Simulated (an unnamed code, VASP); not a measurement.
# SiO2 in VASP and in the unnamed code

```xyz
6
Lattice="4.1051 0.0000 0.0000 0.0000 4.1051 0.0000 0.0000 0.0000 2.7266" Properties=species:S:1:pos:R:3 pbc="T T T"
Si    2.0525    2.0525    1.3633
Si    0.0000    0.0000    0.0000
O     2.8507    2.8507    0.0000
O     0.7981    3.3070    1.3633
O     1.2544    1.2544    0.0000
O     3.3070    0.7981    1.3633
```

Alike in both runs: task single point; functional LDA; k mesh 6 × 6 × 10; occupations gaussian, width 0.05 eV; no spin polarisation.

|  | VASP | unnamed code |
| --- | --- | --- |
| version | VASP 6.6.1 | unnamed code |
| potentials or method | VASP PAW LDA potentials, release 64 (Si, O), cutoff 520 eV | scalar-relativistic, plane waves, PAW |
| valence electrons in the cell | 32 | 32 |

|  | VASP | unnamed code | unnamed code less VASP |
| --- | --- | --- | --- |
| gap on the k mesh at the Fermi level (eV) | 5.67 | 5.67 | -0.003 |
| least direct gap on the mesh (eV) | 5.67 | 5.67 | -0.003 |
| pressure (GPa) | -0.3 | -1.3 | -1.05 |
| traceless stress, the component that is largest in VASP (GPa) | -10.69 | -11.17 | -0.488 |
| rms of the force components (eV/Å) | 0.099 | 0.091 | -0.0084 |

LDA's correlation is that of Perdew and Zunger in VASP and of Perdew and Wang (1992) in the unnamed code. Atom by atom the forces differ by 0.008 eV/Å (rms over components).

Run times:

|  | VASP | unnamed code |
| --- | --- | --- |
| wall time | not given | 6.3 s |
| run on | 1 core | 2 threads |
| processor | AMD EPYC 7R13 | Arm Neoverse N1 |
| launch command | `mpirun -np 1 vasp_std > vasp.out` | `dft run input.yaml --threads 2 --pin off --max-ram 4096MiB --backend cpu --events-out ev --progress --plain --runs-dir out` |

Each run was timed once on a shared host, so it is rough. A run may also have computed things that aren't shown. The unnamed code was a development build. These times show the scale of the cost.
